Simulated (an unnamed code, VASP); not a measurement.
# Two plane-wave programs on CsBr

```xyz
2
Lattice="4.2050 0.0000 0.0000 0.0000 4.2050 0.0000 0.0000 0.0000 4.2050" Properties=species:S:1:pos:R:3 pbc="T T T"
Cs    0.0000    0.0000    0.0000
Br    2.1025    2.1025    2.1025
```

Change from the starting cell: mode 4 frozen in at +0.000 Å, equal normal strain along x, y and z -0.0083.

Alike in both runs: task single point; functional PBEsol; k mesh 6 × 6 × 6; occupations gaussian, width 0.05 eV; no spin polarisation.

```csv
,VASP,unnamed code
version,VASP 6.6.1,unnamed code
potentials or method,"VASP PAW PBE potentials, release 64 (Cs_sv, Br), cutoff 500 eV","scalar-relativistic, plane waves, PAW"
valence electrons in the cell,16,16
```

The unnamed code gave:

| Quantity | Value |
| --- | --- |
| gap on the k mesh at the Fermi level (eV) | 4.55 |
| least direct gap on the mesh (eV) | 4.55 |
| pressure (GPa) | 0.4 |

Task: Which values does VASP return?

Result: gap on the k mesh at the Fermi level (eV): 4.54; least direct gap on the mesh (eV): 4.54; pressure (GPa): 0.5.

VASP's potentials were made for PBE, not for PBEsol. The functional is the same, so the differences come from potentials, cutoffs and numerics.

Neither program's run includes spin-orbit coupling.

How long it took:

- unnamed code: 1.4 s of wall time on 1 thread of an Arm Neoverse V2, started by `dft run input.yaml --threads 1 --pin off --max-ram 2048MiB --backend cpu --events-out ev --progress --plain --runs-dir out`.

Each run was timed once on a host shared with other jobs, which can slow it. A run may also have computed things that aren't shown. The unnamed code was a development build. These times show the scale of the cost.
